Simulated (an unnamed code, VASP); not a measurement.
# One calculation of B24N23, two programs

```
B N
1.0
    -3.83091    2.21178   -4.22685
     3.83091   -2.21178   -4.22685
    -3.83091   -6.63533    4.22685
B N
24 23
Direct
  0.65684 0.32631 0.00511
  0.16720 0.83458 0.99903
  0.83265 0.00412 0.83386
  0.33674 0.49980 0.83324
  0.00134 0.66778 0.66554
  0.50123 0.16856 0.66843
  0.16638 0.33319 0.49929
  0.66650 0.83343 0.49960
  0.33238 0.99876 0.33278
  0.83086 0.49854 0.33191
  0.49996 0.66500 0.16648
  0.99661 0.16670 0.16460
  0.58372 0.91390 0.99930
  0.08574 0.42377 0.99720
  0.75918 0.59083 0.83055
  0.24940 0.08464 0.83320
  0.91727 0.25192 0.66661
  0.41857 0.75007 0.66624
  0.08296 0.91691 0.49841
  0.58355 0.41725 0.49997
  0.24814 0.58277 0.33161
  0.75038 0.08179 0.33234
  0.41306 0.24964 0.16673
  0.91597 0.74598 0.16226
  0.35301 0.02036 0.99948
  0.01749 0.19322 0.83417
  0.52608 0.68552 0.83472
  0.18770 0.85423 0.66567
  0.69027 0.35634 0.66956
  0.35377 0.52045 0.49911
  0.85394 0.02050 0.49935
  0.51911 0.18558 0.33287
  0.01765 0.68387 0.32860
  0.68780 0.84789 0.16359
  0.18028 0.35628 0.16359
  0.76846 0.10287 0.00007
  0.27198 0.60535 0.99930
  0.93918 0.77484 0.83147
  0.43750 0.27110 0.83421
  0.10527 0.43827 0.66639
  0.60422 0.93824 0.66654
  0.27064 0.10417 0.49980
  0.77080 0.60394 0.49967
  0.43651 0.77047 0.33289
  0.93608 0.26954 0.33253
  0.59876 0.43509 0.16872
  0.10233 0.93556 0.16482
```

Alike in both runs: functional PBE; k mesh 2 × 2 × 2; occupations gaussian, width 0.05 eV; collinear spin.

The unnamed code relaxed the structure, and its values are those at the end. VASP's run is a single point on that final structure, the one shown.

|  | VASP | unnamed code |
| --- | --- | --- |
| version | VASP 6.6.1 | unnamed code |
| potentials or method | VASP PAW PBE potentials, release 64 (B, N) | scalar-relativistic, plane waves, PAW |
| plane-wave cutoff (eV) | 520 | 420 |
| valence electrons in the cell | 187 | 187 |

The unnamed code gave:

* rms of the force components (eV/Å): 0.006
* net moment per atom (μB): 0.02
* size of the moment on the site where the two differ most (μB): 0.17

**Question.** What did VASP give for the same quantities?

**Answer.** rms of the force components (eV/Å): 0.007; net moment per atom (μB): 0.02; size of the moment on the site where the two differ most (μB): 0.32.

Site moments also hang on the region over which each program counts them.

The k mesh is coarse, so the values compare programs but aren't converged.

Cost of the runs:

|  | unnamed code | VASP |
| --- | --- | --- |
| wall time | 72 s | not given |
| run on | 4 threads | 4 cores (one MPI rank each) |
| processor | Arm Neoverse V1 | AMD EPYC 7571 |
| launch command | `dft run input.yaml --threads 4 --pin off --max-ram 10240MiB --backend cpu --events-out ev --progress --plain --runs-dir out` | `mpirun -np 4 vasp_std > vasp.out` |

Each run was timed once on a host shared with other jobs, which can slow it. The unnamed code's time covers its whole relaxation, of 6 steps. The unnamed code was a development build.
